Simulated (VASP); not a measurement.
**MgB2: electric field gradients with LDA**

MgB2:

```
Mg B
1.0
     3.14670    0.00000    0.00000
    -1.57335    2.72512    0.00000
     0.00000    0.00000    3.52300
Mg B
1 2
Direct
  0.00000 0.00000 0.00000
  0.33333 0.66667 0.50000
  0.66667 0.33333 0.50000
```

This cell differs from its parent crystal: equal xx and yy strain of +2 %.

```yaml
Program: VASP 6.6.1
Task: electric field gradients
Functional: LDA
Potentials_or_basis: VASP PAW LDA potentials, release 64 (Mg, B)
Cutoff: 520 eV
k_mesh: 15 × 15 × 12
Occupations: fermi-dirac, width 0.05 eV
Spin: no spin polarisation
Dipole_correction: no
Further_INCAR_settings: ALGO = Normal; EDIFF = 1e-08; NBANDS = 11
```

The pressure is -13.9 GPa, the band gap on the k mesh is zero (bands 4 and 5 overlap by 3.82 eV) and the largest electric field gradient by atom is Mg -0.6; B +19.3 V/Å².

Stress tensor (GPa, compression positive):
```
-16.87   0.00   0.00
  0.00 -16.87   0.00
  0.00   0.00  -7.84
```

Levels at points of the mesh, in eV from the Fermi level:
| k point | band 2 | band 3 | band 4 | band 5 | band 6 | band 7 |
| --- | --- | --- | --- | --- | --- | --- |
| (0.00, 0.00, 0.00) | -2.64 | 0.25 | 0.25 | 1.88 | 5.91 | 5.91 |
| (0.00, 0.00, 0.50) | -7.16 | 0.64 | 0.64 | 6.31 | 6.31 | 7.45 |

Electric field gradients, principal values (V/Å²):
| atom | least | middle | greatest (by size) |
| --- | --- | --- | --- |
| 1 Mg | 0.321 | 0.321 | -0.642 |
| 2 B | -9.653 | -9.653 | 19.305 |
| 3 B | -9.653 | -9.653 | 19.305 |

Run time: 65 s on 1 thread of Intel Xeon 8481C, on a shared host, peak memory 0.18 GiB.

Caveat: the cell differs from its parent crystal (equal xx and yy strain of +2 %); the stress differs along the axes, from -17 to -8 GPa; without QUAD_EFG the Cq values of the log hold for a quadrupole moment of 1 mb, not for the nuclei.
